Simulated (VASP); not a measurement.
Write the native input for VASP 6.6.1 that does the following.

| Quantity | Value |
| --- | --- |
| Task | relaxation of cell and atoms |
| Functional | r2SCAN |
| Potentials or basis | VASP PAW PBE potentials, release 64 (Pd) |
| Cutoff | 600 eV |
| k mesh | 18 × 18 × 10 |
| Occupations | gaussian, width 0.1 eV |
| Spin | no spin polarisation |
| Dipole correction | no |
| Further INCAR settings | ALGO = Normal; EDIFF = 1e-06; IBRION = 2; EDIFFG = -0.01; NSW = 80; ISIF = 3 |

Crystal: Pd.

```
CELL_PARAMETERS angstrom
2.74218 0.00000 0.00000
-1.37109 2.37480 0.00000
0.00000 0.00000 4.60261
ATOMIC_POSITIONS crystal
Pd 0.66667 0.33333 0.75000
Pd 0.33333 0.66667 0.25000
```

This isn't the form of Pd at room conditions, which is fcc.

One way to write it, as run:

POSCAR

```
Pd
1.0
    2.7421833123      0.0000000000      0.0000000000
   -1.3710916561      2.3748004103      0.0000000000
    0.0000000000      0.0000000000      4.6026105066
Pd
2
Direct
    0.6666666667      0.3333333333      0.7500000000
    0.3333333333      0.6666666667      0.2500000000
```

INCAR.step1

```
ALGO = Normal
EDIFF = 1E-4
ENCUT = 600
GGA = PE
ISMEAR = 0
LASPH = True
LCHARG = False
LREAL = False
LWAVE = True
NELM = 80
PREC = Accurate
SIGMA = 0.1
```

INCAR.step2

```
ALGO = Normal
EDIFF = 1E-6
EDIFFG = -0.01
ENCUT = 600
IBRION = 2
ISIF = 3
ISMEAR = 0
ISTART = 1
LASPH = True
LCHARG = False
LMIXTAU = True
LREAL = False
LWAVE = False
METAGGA = R2SCAN
NELM = 80
NSW = 80
PREC = Accurate
SIGMA = 0.1
```

KPOINTS

```
k-points
0
Gamma
  18 18 10
```

Potentials or basis: VASP PAW PBE potentials, release 64 (Pd).

Launch:

```sh
$ cat potpaw_PBE.64/Pd/POTCAR > POTCAR
$ cp INCAR.step1 INCAR
$ mpirun -np 1 vasp_std > vasp.out
$ cp INCAR.step2 INCAR
$ mpirun -np 1 vasp_std > vasp.out
```

Results of the run:

```yaml
Relaxed_volume: 15.05 Å³/atom
Relaxed_cell: a = 2.743 Å, b = 2.743 Å, c = 4.619 Å, α = 90.00°, β = 90.00°, γ = 120.00°
Space_group_after_relaxing_to_0.1_Å: P6_3/mmc (No. 194)
Energy_gained_by_relaxing: 0.2 meV/atom
Ionic_steps: 5
Pressure_after_relaxing: 0.0 GPa
Band_gap_on_the_k_mesh: zero (bands 10 and 11 overlap by 0.95 eV)
```

Caveat: the PAW data sets were made with another functional, which shifts forces and pressure a little.

It took 9.4 min on 1 thread of Intel(R) Xeon(R) 6975P-C (Granite Rapids), with other jobs on the host, peak memory 0.25 GiB.
